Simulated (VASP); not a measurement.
# Ta (Cmme) in VASP: further runs

The runs below take Ta through single point, relaxation of cell and atoms, with PBE.

All numbers are computed with VASP 6.6.1; they aren't measurements. Logs are shortened: lines on timing, memory, paths and dates and some standing lists are left out, and cuts for length are marked.

**1. The cell of the first run**

Symmetry: Cmme, No. 67, orthorhombic system. Conventional cell: a = 3.427 Å, b = 4.772 Å, c = 4.793 Å, α = 90.00°, β = 90.00°, γ = 90.00°. Within 3.7 Å of Ta (site symmetry mm2) lie 14 Ta at 2.83 to 3.48 Å.

**2. Single point, PBE (atoms taken out)**

INCAR reads:

```
  PREC = Accurate
  ENCUT = 520
  EDIFF = 1E-6
  ISMEAR = 0
  SIGMA = 0.1
  LREAL = F
  LASPH = T
  NELM = 80
  ALGO = Fast
  ISIF = 2
  LWAVE = F
  LCHARG = T
  GGA = PE
  LELF = T
  LVHAR = T
  NBANDS = 18
```

KPOINTS reads:

```
regular mesh
0
Gamma
  6 6 4
```

POSCAR reads:

```
Ta
1.0
    1.7137446454     -2.3860997252      0.0000000000
    1.7137446454      2.3860997252      0.0000000000
    0.0000000000      0.0000000000      4.7930437401
Ta
2
Direct
    0.0000000000      0.5000000000      0.2645313067
    0.5000000000      0.0000000000      0.7354686933
```

Potentials or basis: VASP PAW PBE potentials, release 64 (Ta_pv).

On the command line:

```bash
cat potpaw_PBE.64/Ta_pv/POTCAR > POTCAR
mpirun -np 1 vasp_std > vasp.out
```

OUTCAR:

```text
PREC = Accurate
   ENCUT = 520
   EDIFF = 1E-6
   ISMEAR = 0
   LREAL = F
   LASPH = T
   NELM = 80
   ISIF = 2
   GGA = PE

 ion  position               nearest neighbor table
   1  0.000  0.500  0.265-   2 2.83   2 2.83   2 3.06   2 3.06   2 3.28   2 3.28   2 3.48   2 3.48

   2  0.500  0.000  0.735-   1 2.83   1 2.83   1 3.06   1 3.06   1 3.28   1 3.28   1 3.48   1 3.48

  LATTYP: Found a base centered orthorhombic cell.
 ALAT       =     3.4274892908
 B/A-ratio  =     1.3923309588
 C/A-ratio  =     1.3984124627

  Lattice vectors:

 A1 = (   1.7137446454,  -2.3860997252,   0.0000000000)
 A2 = (   1.7137446454,   2.3860997252,   0.0000000000)
 A3 = (   0.0000000000,   0.0000000000,   4.7930437401)

Analysis of symmetry for initial positions (statically):
=====================================================================
 Subroutine PRICEL returns:
 Original cell was already a primitive cell.

 Routine SETGRP: Setting up the symmetry group for a
 base centered orthorhombic supercell.

 Subroutine GETGRP returns: Found  8 space group operations
 (whereof  4 operations were pure point group operations)
 out of a pool of  8 trial point group operations.

The static configuration has the point symmetry D_2 .
 The point group associated with its full space group is D_2h.

Analysis of symmetry for dynamics (positions and initial velocities):
=====================================================================
 Subroutine PRICEL returns:
 Original cell was already a primitive cell.

 Routine SETGRP: Setting up the symmetry group for a
 base centered orthorhombic supercell.

 Subroutine GETGRP returns: Found  8 space group operations
 (whereof  4 operations were pure point group operations)
 out of a pool of  8 trial point group operations.

The dynamic configuration has the point symmetry D_2 .
 The point group associated with its full space group is D_2h.

 Subroutine INISYM returns: Found  8 space group operations
 (whereof  4 operations are pure point group operations),
 and found     1 'primitive' translations

----------------------------------------------------------------------------------------

                                     Primitive cell

  volume of cell :      39.1991

  direct lattice vectors                    reciprocal lattice vectors
     1.713744645 -2.386099725  0.000000000     0.291758753 -0.209546984  0.000000000
     1.713744645  2.386099725  0.000000000     0.291758753  0.209546984  0.000000000
     0.000000000  0.000000000  4.793043740     0.000000000  0.000000000  0.208635693

  length of vectors
     2.937752986  2.937752986  4.793043740     0.359211787  0.359211787  0.208635693

  position of ions in fractional coordinates (direct lattice)
     1.000000000  0.500000000  0.264531307
     0.500000000  1.000000000  0.735468693

  ion indices of the primitive-cell ions
   primitive index   ion index
                 1           1
                 2           2

----------------------------------------------------------------------------------------

 KPOINTS: regular mesh

Automatic generation of k-mesh.
 Grid dimensions read from file:
 generate k-points for:    6    6    4

 Generating k-lattice:

  Cartesian coordinates                     Fractional coordinates (reciprocal lattice)
     0.048626459 -0.034924497  0.000000000     0.166666667 -0.000000000  0.000000000
     0.048626459  0.034924497  0.000000000    -0.000000000  0.166666667  0.000000000
     0.000000000  0.000000000  0.052158923     0.000000000  0.000000000  0.250000000

  Length of vectors
     0.059868631  0.059868631  0.052158923

  Shift w.r.t. Gamma in fractional coordinates (k-lattice)
     0.000000000  0.000000000  0.000000000

 Subroutine IBZKPT returns following result:
 ===========================================

 Found     39 irreducible k-points:

 Following reciprocal coordinates:
            Coordinates               Weight
  0.000000  0.000000  0.000000      1.000000
  0.166667  0.000000  0.000000      4.000000
  0.333333  0.000000  0.000000      4.000000
  0.500000  0.000000  0.000000      2.000000
  0.166667  0.166667  0.000000      2.000000
  0.333333  0.166667  0.000000      4.000000
[... 16 lines left out ...]
  0.333333  0.333333  0.250000      4.000000
  0.500000  0.333333  0.250000      8.000000
 [... further k-points ...]
   k-points           NKPTS =     39   k-points in BZ     NKDIM =     39   number of bands    NBANDS=     18
   number of dos      NEDOS =    301   number of ions     NIONS =      2
   total plane-waves  NPLWV =  20736
   dimension x,y,z NGX =    24 NGY =   24 NGZ =   36
   dimension x,y,z NGXF=    48 NGYF=   48 NGZF=   72
   ions per type =               2
   NGX,Y,Z   is equivalent  to a cutoff of  13.58, 13.58, 12.49 a.u.
   NGXF,Y,Z  is equivalent  to a cutoff of  27.16, 27.16, 24.97 a.u.
 SYSTEM =  unknown system
   PREC   = accura    normal or accurate (medium, high low for compatibility)
   ISTART =      0    job   : 0-new  1-cont  2-samecut
   ICHARG =      2    charge: 1-file 2-atom 10-const
   ISPIN  =      1    spin polarized calculation?
   LNONCOLLINEAR =      F non collinear calculations
   LSORBIT =      F    spin-orbit coupling
   LASPH  =      T    aspherical Exc in radial PAW
   ENCUT  =  520.0 eV  38.22 Ry    6.18 a.u.   5.46  5.46  8.91*2*pi/ulx,y,z
   NELM   =     80;   NELMIN=  2; NELMDL= -5     # of ELM steps
   EDIFF  = 0.1E-05   stopping-criterion for ELM
   LREAL  =      F    real-space projection
   EDIFFG = 0.1E-04   stopping-criterion for IOM
   NSW    =      0    number of steps for IOM
   IBRION =     -1    ionic relax: 0-MD 1-quasi-New 2-CG
   NFREE  =      0    steps in history (QN), initial steepest desc. (CG)
   ISIF   =      2    stress and relaxation
   ISYM   =      2    0-nonsym 1-usesym 2-fastsym
   POTIM  = 0.5000    time-step for ionic-motion
   TEBEG  =    0.0;   TEEND  =   0.0 temperature during run
   PSTRESS=    0.0 pullay stress
   NELECT =      22.0000    total number of electrons
   NUPDOWN=      -1.0000    fix difference up-down
   EMIN   =  10.00;   EMAX   =-10.00  energy-range for DOS
   EFERMI =   0.00;   METHOD = LEGACY
   ISMEAR =     0;   SIGMA  =   0.10  broadening in eV -4-tet -1-fermi 0-gaus
   EFERMI_NEDOS =   21; number of points for ismear=-14 and -15
   IALGO  =     68    algorithm
   IMIX   =      4    mixing-type and parameters
     AMIX     =   0.40;   BMIX     =  1.00
     AMIX_MAG =   1.60;   BMIX_MAG =  1.00
  volume/ion in A,a.u.               =      19.60       132.26
  Fermi-wavevector in a.u.,A,eV,Ry     =   1.350383  2.551854 24.810697  1.823535
  Thomas-Fermi vector in A             =   2.477892
   LORBIT       =      0    0 simple, 1 ext, 2 COOP (PROOUT), +10 PAW based schemes
   GGA     = PE    functional components
   LHFCALC =     F    Hartree Fock is set to
   AEXX    =    0.0000 exact exchange contribution
   IVDW    =     0    specifies the selected vdW correction
   LEPSILON=     F    determine dielectric tensor
   LRPA    =     F    only Hartree local field effects (RPA)
 non-spin polarized calculation
 RMM-DIIS sequential band-by-band and
 Gauss-broadening in eV      SIGMA  =   0.10
  energy-cutoff  :      520.00
  volume of cell :       39.20
 maximum number of plane-waves:      1076
 NGX is ok and might be reduce to    24
   NGX = 11   NGY = 11   NGZ = 17

 number of electron      21.9999999 magnetization

 Free energy of the ion-electron system (eV)
  ---------------------------------------------------
  ext. energy  EPLUGINS =         0.00000000
  ---------------------------------------------------
  free energy    TOTEN  =       -23.44893950 eV

  energy without entropy =      -23.43238745  energy(sigma->0) =      -23.44066348

 E-fermi :   4.8207     XC(G=0): -12.1852

 val. band max:        4.8125720333   @ k =   0.5000   0.1667   0.5000
 cond. band min:       4.8634217348   @ k =  -0.1667   0.1667   0.0000
 fundamental gap:      0.0508497015
 Fermi energy:         4.8206932649

 k-point     1 :       0.0000    0.0000    0.0000
  band No.  band energies     occupation
      1     -29.4955      2.00000
      2     -28.8957      2.00000
      3     -28.5941      2.00000
      4     -28.5882      2.00000
      5     -28.5837      2.00000
      6     -28.5722      2.00000
[... 10 lines left out ...]
     17       9.3506      0.00000
     18      11.8597      0.00000

 k-point     2 :       0.1667    0.0000    0.0000
  band No.  band energies     occupation
      1     -29.4245      2.00000
      2     -28.9844      2.00000
      3     -28.7565      2.00000
      4     -28.6655      2.00000
      5     -28.6199      2.00000
      6     -28.5912      2.00000
[... 10 lines left out ...]
     17       9.6454      0.00000
     18      12.9671      0.00000

 k-point     3 :       0.3333    0.0000    0.0000
  band No.  band energies     occupation
      1     -29.2778      2.00000
      2     -29.2305      2.00000
      3     -29.0662      2.00000
      4     -28.7679      2.00000
      5     -28.6740      2.00000
      6     -28.6246      2.00000
[... 10 lines left out ...]
     17       9.2193      0.00000
     18      12.5522      0.00000

 k-point     4 :       0.5000    0.0000    0.0000
  band No.  band energies     occupation
      1     -29.3478      2.00000
      2     -29.3478      2.00000
      3     -28.9559      2.00000
      4     -28.9559      2.00000
      5     -28.6607      2.00000
      6     -28.6607      2.00000
[... 10 lines left out ...]
     17      12.2873      0.00000
     18      12.2873      0.00000

 k-point     5 :       0.1667    0.1667    0.0000
  band No.  band energies     occupation
      1     -29.2971      2.00000
      2     -29.0325      2.00000
      3     -28.8288      2.00000
      4     -28.8168      2.00000
      5     -28.7344      2.00000
      6     -28.7049      2.00000
[... 10 lines left out ...]
     17       9.4909      0.00000
     18      12.1808      0.00000

 k-point     6 :       0.3333    0.1667    0.0000
  band No.  band energies     occupation
      1     -29.2212      2.00000
      2     -29.2153      2.00000
      3     -28.9820      2.00000
      4     -28.9473      2.00000
      5     -28.7998      2.00000
      6     -28.7832      2.00000
[... 10 lines left out ...]
     17       9.5547      0.00000
     18      11.7089      0.00000

 k-point     7 :       0.5000    0.1667    0.0000
  band No.  band energies     occupation
      1     -29.3265      2.00000
      2     -29.3247      2.00000
      3     -29.1002      2.00000
      4     -28.8435      2.00000
      5     -28.7678      2.00000
      6     -28.7520      2.00000
[... 10 lines left out ...]
     17      12.3669      0.00000
     18      12.5678      0.00000

 k-point     8 :      -0.3333    0.1667    0.0000
  band No.  band energies     occupation
      1     -29.3254      2.00000
      2     -29.1861      2.00000
      3     -29.1015      2.00000
      4     -28.8161      2.00000
      5     -28.7007      2.00000
      6     -28.6357      2.00000
[... 10 lines left out ...]
     17       9.7349      0.00000
     18      13.6645      0.00000
[... 229 lines left out ...]
     17       9.8664      0.00000
     18      12.7609      0.00000

 k-point    20 :       0.5000    0.1667    0.2500
  band No.  band energies     occupation
      1     -29.4106      2.00000
      2     -29.3595      2.00000
      3     -29.0131      2.00000
      4     -28.8977      2.00000
      5     -28.7625      2.00000
      6     -28.6634      2.00000
[... 10 lines left out ...]
     17      11.8036      0.00000
     18      12.2268      0.00000

 k-point    21 :      -0.3333    0.1667    0.2500
  band No.  band energies     occupation
      1     -29.3239      2.00000
      2     -29.1684      2.00000
      3     -29.0450      2.00000
      4     -28.8187      2.00000
      5     -28.7652      2.00000
      6     -28.6499      2.00000
[... 10 lines left out ...]
     17       9.4337      0.00000
     18      11.6308      0.00000

 k-point    22 :      -0.1667    0.1667    0.2500
  band No.  band energies     occupation
      1     -29.3314      2.00000
      2     -28.9480      2.00000
      3     -28.8329      2.00000
      4     -28.7647      2.00000
      5     -28.6889      2.00000
      6     -28.6761      2.00000
[... 10 lines left out ...]
     17       9.8597      0.00000
     18      10.0467      0.00000

 k-point    23 :       0.3333    0.3333    0.2500
  band No.  band energies     occupation
      1     -29.3047      2.00000
      2     -29.2358      2.00000
      3     -29.1854      2.00000
      4     -29.0711      2.00000
      5     -28.8464      2.00000
      6     -28.7100      2.00000
[... 10 lines left out ...]
     17      11.5412      0.00000
     18      12.3733      0.00000

 k-point    24 :       0.5000    0.3333    0.2500
  band No.  band energies     occupation
      1     -29.3672      2.00000
      2     -29.3029      2.00000
      3     -29.1310      2.00000
      4     -29.0768      2.00000
      5     -28.9147      2.00000
      6     -28.6777      2.00000
[... 10 lines left out ...]
     17      12.2908      0.00000
     18      12.5624      0.00000

 [... further k-points ...]

------------------------ aborting loop because EDIFF is reached ----------------------------------------

  FORCE on cell =-STRESS in cart. coord.  units (eV):
  Direction    XX          YY          ZZ          XY          YZ          ZX
  --------------------------------------------------------------------------------------
  -------------------------------------------------------------------------------------
  Total       -2.3786212     -2.1732324     -2.6961607      0.0000000      0.0000000      0.0000000
  in kB      -97.2209332    -88.8261148   -110.1996621      0.0000000      0.0000000      0.0000000
  external PRESSURE =     -98.7489033 kB  Pullay stress =       0.0000000 kB

 VOLUME and BASIS-vectors are now :
 -----------------------------------------------------------------------------
  energy-cutoff  :      520.00
  volume of cell :       39.20
      direct lattice vectors                 reciprocal lattice vectors
     1.713744645 -2.386099725  0.000000000     0.291758753 -0.209546984  0.000000000
     1.713744645  2.386099725  0.000000000     0.291758753  0.209546984  0.000000000
     0.000000000  0.000000000  4.793043740     0.000000000  0.000000000  0.208635693

 POSITION                                       TOTAL-FORCE (eV/Angst)
 -----------------------------------------------------------------------------------
      0.85687      1.19305      1.26791        -0.000000      0.000000     -0.526144
      0.85687     -1.19305      3.52513         0.000000      0.000000      0.526144
 -----------------------------------------------------------------------------------
    total drift:                                0.000000     -0.000000      0.000000

  FREE ENERGIE OF THE ION-ELECTRON SYSTEM (eV)
  ---------------------------------------------------
  free  energy   TOTEN  =       -23.4489395019 eV

  energy  without entropy=      -23.4323874500  energy(sigma->0) =      -23.44066348
```

Wall time 23 s (1 thread of Intel Xeon 6975P-C (Granite Rapids), shared host); peak memory 0.16 GiB.

What came out:

```
Free energy            : -23.4489 eV
Pressure               : -9.9 GPa
Largest force          : 0.526 eV/Å
Band gap on the k mesh : zero (bands 11 and 12 overlap by 2.27 eV)
```

Forces in eV/Å, atoms in the order of the input:
```
Ta   0.000  0.000 -0.526
Ta   0.000  0.000  0.526
```

Caveat: the k points lie up to 0.38 Å⁻¹ apart, too coarse for converged energies and pressures of a metal; the cell differs from its parent crystal (atoms taken out); spin-orbit coupling is left out, which moves the levels of the heavy elements.

**3. Relaxation of cell and atoms, PBE (atoms taken out)**

INCAR reads:

```
ALGO     = Normal         # electronic algorithm
EDIFF    = 1E-6           # SCF threshold, eV
EDIFFG   = -0.0325        # ionic threshold
ENCUT    = 600            # plane-wave cutoff, eV
GGA      = PE             # functional
IBRION   = 2              # ionic algorithm
ISIF     = 3              # what is computed and relaxed
ISMEAR   = 0              # smearing method
LASPH    = True           # aspherical terms in the spheres
LCHARG   = False          # write CHGCAR
LREAL    = False          # projectors in reciprocal space
LWAVE    = False          # write WAVECAR
NELM     = 100            # most SCF steps
NSW      = 90             # ionic steps
PREC     = Accurate       # precision mode
SIGMA    = 0.1            # smearing width, eV
```

KPOINTS reads:

```
k-points
0
Gamma
  6 6 4
```

POSCAR is that of step 2.

Potentials or basis: VASP PAW PBE potentials, release 64 (Ta_pv).

On the command line:

```bash
cat potpaw_PBE.64/Ta_pv/POTCAR > POTCAR
mpirun -np 1 vasp_std > vasp.out
```

It took 1.8 min on 1 thread of Intel Xeon 6975P-C (Granite Rapids), shared host; peak memory 0.18 GiB.

Results (log left out):

* Free energy: -23.5741 eV
* Relaxed volume: 18.37 Å³/atom
* Relaxed cell: a = 2.886 Å, b = 2.886 Å, c = 4.660 Å, α = 90.00°, β = 90.00°, γ = 108.85°
* Space group after relaxing (to 0.1 Å): Im-3m (No. 229)
* Energy gained by relaxing: 62.4 meV/atom
* Ionic steps: 10
* Pressure after relaxing: 0.0 GPa
* Largest force after relaxing: 0.030 eV/Å
* Band gap on the k mesh: zero (bands 11 and 12 overlap by 2.52 eV)

Forces in eV/Å, atoms in the order of the input:
```
Ta   0.000  0.000 -0.030
Ta   0.000  0.000  0.030
```

Stress tensor (GPa, compression positive):
```
-0.10  0.00  0.00
 0.00  0.05  0.00
 0.00  0.00 -0.04
```

The path:
```csv
step,energy change (eV),largest force (eV/Å),pressure (GPa),volume (Å³)
1,0.0000,0.5255,-9.87,39.20
2,0.2243,1.0531,27.60,32.74
3,-0.0815,0.7677,0.46,36.90
4,-0.0817,0.7774,1.03,36.79
5,-0.1184,0.2461,1.32,36.54
6,-0.1211,0.1223,1.51,36.47
7,-0.1214,0.0901,1.61,36.44
8,-0.1188,0.0184,-3.06,37.34
9,-0.1239,0.0554,-0.37,36.81
10,-0.1247,0.0303,-0.03,36.74
```

Final structure:
```xyz
2
Lattice="1.6791 -2.3475 0.0000 1.6791 2.3475 0.0000 0.0000 0.0000 4.6602" Properties=species:S:1:pos:R:3 pbc="T T T"
Ta    0.8396    1.1737    1.1688
Ta    2.5187    1.1737    3.4914
```

Levels at points of the mesh, in eV from the Fermi level:
```
           k point  band 8  band 9  band 10  band 11  band 12  band 13  band 14  band 15
(0.00, 0.00, 0.00)   -4.23   -1.56     0.66     0.76     0.89     1.68     3.84     3.96
(0.50, 0.00, 0.00)   -3.02   -1.31    -1.31    -0.53    -0.53     3.58     3.58     4.57
(0.50, 0.50, 0.00)   -3.67   -3.63    -1.58     1.55     4.07     4.99     6.65     6.67
(0.00, 0.00, 0.50)   -5.50   -0.57    -0.54     0.01     0.08     3.21     3.28     3.47
(0.50, 0.00, 0.50)   -4.25   -1.38    -1.38     1.51     1.51     3.74     3.74     4.82
(0.50, 0.50, 0.50)   -2.79   -1.80    -1.77     1.02     1.08     1.76     1.79     7.10
```

Caveat: the k points lie up to 0.38 Å⁻¹ apart in the final cell, too coarse for converged energies and pressures of a metal; the cell differs from its parent crystal (atoms taken out); spin-orbit coupling is left out, which moves the levels of the heavy elements.
